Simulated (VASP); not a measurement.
The system is ZrB3.

```xyz
4
Lattice="-1.6387 1.6387 3.8045 1.6387 -1.6387 3.8045 1.6387 1.6387 -3.8045" Properties=species:S:1:pos:R:3 pbc="T T T"
Zr    0.0000    0.0000    0.0000
B     0.0000    0.0000    3.8045
B     0.0000    1.6387    1.9022
B     1.6387    0.0000    1.9022
```

- Program: VASP 6.6.1
- Task: relaxation of cell and atoms
- Functional: r2SCAN
- Potentials or basis: VASP PAW PBE potentials, release 64 (Zr_sv, B)
- Cutoff: 550 eV
- k mesh: 18 × 18 × 18
- Occupations: gaussian, width 0.1 eV
- Spin: no spin polarisation

At the start: pressure 4.1 GPa; volume 10.22 Å³/atom.

Q: How do energy, volume and symmetry change on relaxing?

A: Over 5 steps the energy falls by 6.6 meV/atom and the volume is 10.46 Å³/atom (+2.4 %); space group I4/mmm (No. 139, to 0.1 Å) before and after.

Step by step:
```csv
step,energy change (eV),largest force (eV/Å),pressure (GPa),volume (Å³)
1,0.0000,0.0000,4.11,40.87
2,-0.0202,0.0000,-2.73,42.43
3,-0.0226,0.0000,-1.11,42.04
4,-0.0265,0.0000,0.15,41.83
5,-0.0265,0.0000,0.02,41.85
```

Final structure:
```yaml
crystal:
  lattice:
    - [-1.63753, 1.63753, 3.90142]
    - [1.63753, -1.63753, 3.90142]
    - [1.63753, 1.63753, -3.90142]
  atoms:
    - { symbol: Zr, position: [0.00000, 0.00000, 0.00000] }
    - { symbol: B, position: [0.50000, 0.50000, 0.00000] }
    - { symbol: B, position: [0.75000, 0.25000, 0.50000] }
    - { symbol: B, position: [0.25000, 0.75000, 0.50000] }
```

Caveat: the PAW data sets were made with another functional, which shifts forces and pressure a little; an odd number of electrons without spin polarisation forces a metal; a magnetic or distorted state may lie lower.

Cost: the r2SCAN cell relaxation behind this (4 atoms in its input) took 14 min of wall time on 4 MPI ranks of Intel Xeon 6975P-C (Granite Rapids). The command was `mpirun -np 4 vasp_std > vasp.out`. The host was shared with other jobs.
